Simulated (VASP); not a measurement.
# P (Imma) in VASP: single point with PBEsol+D3(BJ)

Aim: the single point of P with PBEsol+D3(BJ).

Everything below comes from runs of VASP 6.6.1. Logs are shortened: lines on timing, memory, paths and dates and some standing lists are left out, and cuts for length are marked.

## (1) The cell of the first run

The structure is orthorhombic, space group Imma (No. 74). Conventional cell: a = 3.391 Å, b = 4.793 Å, c = 3.392 Å, α = 90.00°, β = 90.00°, γ = 90.00°. P (site symmetry mm2) has 6 P at 2.32 to 2.48 Å within 3.1 Å.

## (2) Single point, PBEsol+D3(BJ)

The input, POSCAR:

```
P
1.0
   -1.6956338421      2.3965741428      1.6961715629
    1.6956338421     -2.3965741428      1.6961715629
    1.6956338421      2.3965741428     -1.6961715629
P
2
Direct
    0.7673866805      0.0173866805      0.7500000000
    0.2326133195      0.9826133195      0.2500000000
```

The input, INCAR.step1:

```
  ALGO = Normal
  EDIFF = 1E-7
  ENCUT = 520
  GGA = PS
  ISIF = 2
  ISMEAR = 0
  IVDW = 12
  LASPH = True
  LCHARG = True
  LREAL = False
  LWAVE = False
  NBANDS = 12
  NELM = 60
  PREC = Accurate
  SIGMA = 0.1
```

The input, KPOINTS.step1:

```
k-points
0
Gamma
  18 18 18
```

The input, INCAR.step2:

```
  ALGO = Normal
  EDIFF = 1E-7
  ENCUT = 520
  GGA = PS
  ICHARG = 11
  ISIF = 2
  ISMEAR = -5
  IVDW = 12
  LASPH = True
  LCHARG = False
  LORBIT = 11
  LREAL = False
  LWAVE = False
  NEDOS = 2001
  NELM = 60
  PREC = Accurate
  SIGMA = 0.1
```

The input, KPOINTS.step2:

```
k-points
0
Gamma
  27 27 27
```

Potentials or basis: VASP PAW PBE potentials, release 64 (P).

Run with:

```bash
cat potpaw_PBE.64/P/POTCAR > POTCAR
cp INCAR.step1 INCAR
cp KPOINTS.step1 KPOINTS
mpirun -np 1 vasp_std > vasp.out
cp INCAR.step2 INCAR
cp KPOINTS.step2 KPOINTS
mpirun -np 1 vasp_std > vasp.out
```

OUTCAR:

```text
EDIFF = 1E-7
   ENCUT = 520
   GGA = PS
   ICHARG = 11
   ISIF = 2
   ISMEAR = -5
   IVDW = 12
   LASPH = True
   LORBIT = 11
   LREAL = False
   NELM = 60
   PREC = Accurate
 IVDW          = 12

 ion  position               nearest neighbor table
   1  0.767  0.017  0.750-   2 2.32   2 2.32   2 2.40   2 2.40   2 2.48   2 2.48
   2  0.233  0.983  0.250-   1 2.32   1 2.32   1 2.40   1 2.40   1 2.48   1 2.48

  LATTYP: Found a body centered orthorhombic cell.
 ALAT       =     3.3912676842
 B/A-ratio  =     1.0003171208
 C/A-ratio  =     1.4133795182

  Lattice vectors:

 A1 = (  -1.6956338421,  -2.3965741428,   1.6961715629)
 A2 = (   1.6956338421,  -2.3965741428,  -1.6961715629)
 A3 = (   1.6956338421,   2.3965741428,   1.6961715629)

Analysis of symmetry for initial positions (statically):
=====================================================================
 Subroutine PRICEL returns:
 Original cell was already a primitive cell.

 Routine SETGRP: Setting up the symmetry group for a
 body centered orthorhombic supercell.

 Subroutine GETGRP returns: Found  8 space group operations
 (whereof  4 operations were pure point group operations)
 out of a pool of  8 trial point group operations.

The static configuration has the point symmetry C_2h.
 The point group associated with its full space group is D_2h.

Analysis of symmetry for dynamics (positions and initial velocities):
=====================================================================
 Subroutine PRICEL returns:
 Original cell was already a primitive cell.

 Routine SETGRP: Setting up the symmetry group for a
 body centered orthorhombic supercell.

 Subroutine GETGRP returns: Found  8 space group operations
 (whereof  4 operations were pure point group operations)
 out of a pool of  8 trial point group operations.

The dynamic configuration has the point symmetry C_2h.
 The point group associated with its full space group is D_2h.

 Subroutine INISYM returns: Found  8 space group operations
 (whereof  4 operations are pure point group operations),
 and found     1 'primitive' translations

----------------------------------------------------------------------------------------

                                     Primitive cell

  volume of cell :      27.5710

  direct lattice vectors                    reciprocal lattice vectors
    -1.695633842  2.396574143  1.696171563     0.000000000  0.208631142  0.294781501
     1.695633842 -2.396574143  1.696171563     0.294874983  0.000000000  0.294781501
     1.695633842  2.396574143 -1.696171563     0.294874983  0.208631142  0.000000000

  length of vectors
     3.390536789  3.390536789  3.390536789     0.361141367  0.416950104  0.361217675

  position of ions in fractional coordinates (direct lattice)
     0.767386681  0.017386681  0.750000000
     0.232613319  0.982613319  0.250000000

  ion indices of the primitive-cell ions
   primitive index   ion index
                 1           1
                 2           2

----------------------------------------------------------------------------------------

 KPOINTS: k-points

Automatic generation of k-mesh.
 Grid dimensions read from file:
 generate k-points for:   27   27   27

 Generating k-lattice:

  Cartesian coordinates                     Fractional coordinates (reciprocal lattice)
     0.000000000  0.007727079  0.010917833     0.037037037  0.000000000  0.000000000
     0.010921296  0.000000000  0.010917833     0.000000000  0.037037037  0.000000000
     0.010921296  0.007727079  0.000000000     0.000000000  0.000000000  0.037037037

  Length of vectors
     0.013375606  0.015442596  0.013378432

  Shift w.r.t. Gamma in fractional coordinates (k-lattice)
     0.000000000  0.000000000  0.000000000

 TETIRR: Found  49466 inequivalent tetrahedra from   118098

 Subroutine IBZKPT returns following result:
 ===========================================

 Found   2744 irreducible k-points:

 Following reciprocal coordinates:
            Coordinates               Weight
  0.000000  0.000000  0.000000      1.000000
  0.037037  0.000000  0.000000      4.000000
  0.074074  0.000000  0.000000      4.000000
  0.111111 -0.000000  0.000000      4.000000
  0.148148  0.000000  0.000000      4.000000
  0.185185 -0.000000  0.000000      4.000000
[... 16 lines left out ...]
  0.296296  0.037037  0.000000      8.000000
  0.333333  0.037037  0.000000      8.000000
 [... further k-points ...]
   k-points           NKPTS =   2744   k-points in BZ     NKDIM =   2744   number of bands    NBANDS=      9
   number of dos      NEDOS =   2001   number of ions     NIONS =      2
   total plane-waves  NPLWV =  21952
   dimension x,y,z NGX =    28 NGY =   28 NGZ =   28
   dimension x,y,z NGXF=    56 NGYF=   56 NGZF=   56
   ions per type =               2
   NGX,Y,Z   is equivalent  to a cutoff of  13.73, 13.73, 13.73 a.u.
   NGXF,Y,Z  is equivalent  to a cutoff of  27.46, 27.46, 27.46 a.u.
 SYSTEM =  unknown system
   PREC   = accura    normal or accurate (medium, high low for compatibility)
   ISTART =      0    job   : 0-new  1-cont  2-samecut
   ICHARG =     11    charge: 1-file 2-atom 10-const
   ISPIN  =      1    spin polarized calculation?
   LNONCOLLINEAR =      F non collinear calculations
   LSORBIT =      F    spin-orbit coupling
   LASPH  =      T    aspherical Exc in radial PAW
   ENCUT  =  520.0 eV  38.22 Ry    6.18 a.u.   6.30  6.30  6.30*2*pi/ulx,y,z
   NELM   =     60;   NELMIN=  2; NELMDL=  0     # of ELM steps
   EDIFF  = 0.1E-06   stopping-criterion for ELM
   LREAL  =      F    real-space projection
   EDIFFG = 0.1E-05   stopping-criterion for IOM
   NSW    =      0    number of steps for IOM
   IBRION =     -1    ionic relax: 0-MD 1-quasi-New 2-CG
   NFREE  =      0    steps in history (QN), initial steepest desc. (CG)
   ISIF   =      2    stress and relaxation
   ISYM   =      2    0-nonsym 1-usesym 2-fastsym
   POTIM  = 0.5000    time-step for ionic-motion
   TEBEG  =    0.0;   TEEND  =   0.0 temperature during run
   PSTRESS=    0.0 pullay stress
   NELECT =      10.0000    total number of electrons
   NUPDOWN=      -1.0000    fix difference up-down
   EMIN   =  10.00;   EMAX   =-10.00  energy-range for DOS
   EFERMI =   0.00;   METHOD = LEGACY
   ISMEAR =    -5;   SIGMA  =   0.10  broadening in eV -4-tet -1-fermi 0-gaus
   EFERMI_NEDOS =   21; number of points for ismear=-14 and -15
   IALGO  =     38    algorithm
   IMIX   =      4    mixing-type and parameters
     AMIX     =   0.40;   BMIX     =  1.00
     AMIX_MAG =   1.60;   BMIX_MAG =  1.00
  volume/ion in A,a.u.               =      13.79        93.03
  Fermi-wavevector in a.u.,A,eV,Ry     =   1.167501  2.206257 18.545538  1.363059
  Thomas-Fermi vector in A             =   2.304000
   LORBIT       =     11    0 simple, 1 ext, 2 COOP (PROOUT), +10 PAW based schemes
   GGA     = PS    functional components
   LHFCALC =     F    Hartree Fock is set to
   AEXX    =    0.0000 exact exchange contribution
   IVDW    =    12    specifies the selected vdW correction
   LEPSILON=     F    determine dielectric tensor
   LRPA    =     F    only Hartree local field effects (RPA)
 non-spin polarized calculation
 Fermi weights with tetrahedron method with Bloechl corrections
  energy-cutoff  :      520.00
  volume of cell :       27.57
 maximum number of plane-waves:       757
 NGX is ok and might be reduce to    28

 number of electron       9.9999999 magnetization

 Free energy of the ion-electron system (eV)
  ---------------------------------------------------
  ext. energy  EPLUGINS =         0.00000000
  ---------------------------------------------------
  free energy    TOTEN  =       -11.54157568 eV

  energy without entropy =      -11.54157568  energy(sigma->0) =      -11.54157568

 E-fermi :  10.5789     XC(G=0): -11.6101

 val. band max:       10.7305865211   @ k =   0.3333   0.2593   0.1852
 cond. band min:      10.4360965689   @ k =   0.4815   0.1481   0.0741
 fundamental gap:     -0.2944899522
 Fermi energy:        10.5789282493

 k-point     1 :       0.0000    0.0000    0.0000
  band No.  band energies     occupation
      1      -6.7114      2.00000
      2       8.0595      2.00000
      3       8.1796      2.00000
      4       8.1940      2.00000
      5       9.4171      2.00000
      6      14.3677      0.00000
      7      14.3863      0.00000
      8      14.8235      0.00000
      9      15.7379      0.00000

 k-point     2 :       0.0370    0.0000    0.0000
  band No.  band energies     occupation
      1      -6.6870      2.00000
      2       7.7826      2.00000
      3       8.0525      2.00000
      4       8.1826      2.00000
      5       9.7383      2.00000
      6      14.3552      0.00000
      7      14.3982      0.00000
      8      14.8760      0.00000
      9      15.3673      0.00000

 k-point     3 :       0.0741    0.0000    0.0000
  band No.  band energies     occupation
      1      -6.6135      2.00000
      2       7.0265      2.00000
      3       8.0330      2.00000
      4       8.1643      2.00000
      5      10.2485      2.19395
      6      14.2047      0.00000
      7      14.4551      0.00000
      8      14.7040      0.00000
      9      15.0865      0.00000
[... 229 lines left out ...]
 k-point    23 :       0.2963    0.0370    0.0000
  band No.  band energies     occupation
      1      -4.8700      2.00000
      2       1.2807      2.00000
      3       7.6903      2.00000
      4       8.2667      2.00000
      5      10.1171      2.03243
      6      11.2617     -0.01816
      7      11.6256      0.00000
      8      13.5237      0.00000
      9      17.5792      0.00000

 k-point    24 :       0.3333    0.0370    0.0000
  band No.  band energies     occupation
      1      -4.4337      2.00000
      2       0.4880      2.00000
      3       7.7508      2.00000
      4       8.3270      2.00000
      5       9.7399      2.00000
      6      10.8387      0.03341
      7      11.6671      0.00000
      8      13.2199      0.00000
      9      18.3467      0.00000

 [... further k-points ...]

------------------------ aborting loop because EDIFF is reached ----------------------------------------

 Edisp (eV)   -0.82233

 E8    (eV) :    -0.4879

  FORCE on cell =-STRESS in cart. coord.  units (eV):
  Direction    XX          YY          ZZ          XY          YZ          ZX
  --------------------------------------------------------------------------------------
  -------------------------------------------------------------------------------------
  Total       0.00505     0.04299     0.02941     0.00000    -0.00000     0.00000
  in kB       0.29372     2.49834     1.70908     0.00000    -0.00000     0.00000
  external pressure =        1.50 kB  Pullay stress =        0.00 kB

 VOLUME and BASIS-vectors are now :
 -----------------------------------------------------------------------------
  energy-cutoff  :      520.00
  volume of cell :       27.57
      direct lattice vectors                 reciprocal lattice vectors
    -1.695633842  2.396574143  1.696171563     0.000000000  0.208631142  0.294781501
     1.695633842 -2.396574143  1.696171563     0.294874983  0.000000000  0.294781501
     1.695633842  2.396574143 -1.696171563     0.294874983  0.208631142  0.000000000

 POSITION                                       TOTAL-FORCE (eV/Angst)
 -----------------------------------------------------------------------------------
      0.00000      3.59486      0.05898        -0.000000      0.000000      0.036830
      1.69563     -1.19829      1.63719         0.000000     -0.000000     -0.036830
 -----------------------------------------------------------------------------------
    total drift:                                0.000000     -0.000000     -0.000000

  FREE ENERGIE OF THE ION-ELECTRON SYSTEM (eV)
  ---------------------------------------------------
  free  energy   TOTEN  =       -12.3639062968 eV

  energy  without entropy=      -12.3639062968  energy(sigma->0) =      -12.36390630

 total charge

# of ion       s       p       d       tot
------------------------------------------
    1        1.061   1.363   0.000   2.423
    2        1.061   1.363   0.000   2.423
--------------------------------------------------
tot          2.122   2.725   0.000   4.847
```

Run time: 9.3 min. Hardware: 1 thread of Intel Xeon Platinum 8559C (Emerald Rapids), shared host; peak memory 0.69 GiB.

Results:

```yaml
Valence_electrons_inside_the_program's_atomic_spheres: P 2.42
Dispersion_energy_per_atom: -0.411 eV
```

Caveat: the PAW data sets were made with another functional, which shifts forces and pressure a little.
